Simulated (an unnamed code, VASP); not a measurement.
One calculation of FeGe2, two programs

```xyz
6
Lattice="-3.0176 3.0176 2.4995 3.0176 -3.0176 2.4995 3.0176 3.0176 -2.4995" Properties=species:S:1:pos:R:3 pbc="T T T"
Ge   -0.9348    2.0828    2.4995
Ge    2.0828    0.9348    2.4995
Ge    0.9348    2.0828    0.0000
Ge    3.9524    0.9348    0.0000
Fe    0.0000    0.0000    1.2497
Fe    0.0000    0.0000    3.7492
```

Change from the starting cell: volume scaled by 1.06.

Alike in both runs: task single point; functional PBEsol; k mesh 7 × 7 × 7; occupations fermi-dirac, width 0.05 eV; collinear spin.

|  | VASP | unnamed code |
| --- | --- | --- |
| version | VASP 6.6.1 | unnamed code |
| potentials or method | VASP PAW PBE potentials, release 64 (Ge_d, Fe), cutoff 520 eV | all-electron LAPW, scalar-relativistic |

The unnamed code gave:

```
gap on the k mesh at the Fermi level (eV)                     : none
pressure (GPa)                                                : -11.0
traceless stress, the component that is largest in VASP (GPa) : 0.79
rms of the force components (eV/Å)                            : 0.065
net moment per atom (μB)                                      : 0.45
size of the moment on the site where the two differ most (μB) : 1.53
```

Q: What did VASP give for the same quantities?

A: gap on the k mesh at the Fermi level (eV): none; pressure (GPa): -11.0; traceless stress, the component that is largest in VASP (GPa): 0.83; rms of the force components (eV/Å): 0.066; net moment per atom (μB): 0.46; size of the moment on the site where the two differ most (μB): 1.51.

VASP's potentials were made for PBE, not for PBEsol. Site moments also hang on the region over which each program counts them. Atom by atom the forces differ by 0.001 eV/Å (rms over components). A gap of «none» marks a metal or a gap that the smearing closes. The unnamed code ran all-electron here, and VASP with PAW potentials.

Cost of the runs:

- unnamed code: 48 s of wall time on 4 threads of an Arm Neoverse V2, started by `dft run input.yaml --threads 4 --pin off --max-ram 14336MiB --backend cpu --events-out ev --progress --plain --runs-dir out`.

Each run was timed once on a host shared with other jobs, which can slow it. A run may also have computed things that aren't shown. The unnamed code was a development build.
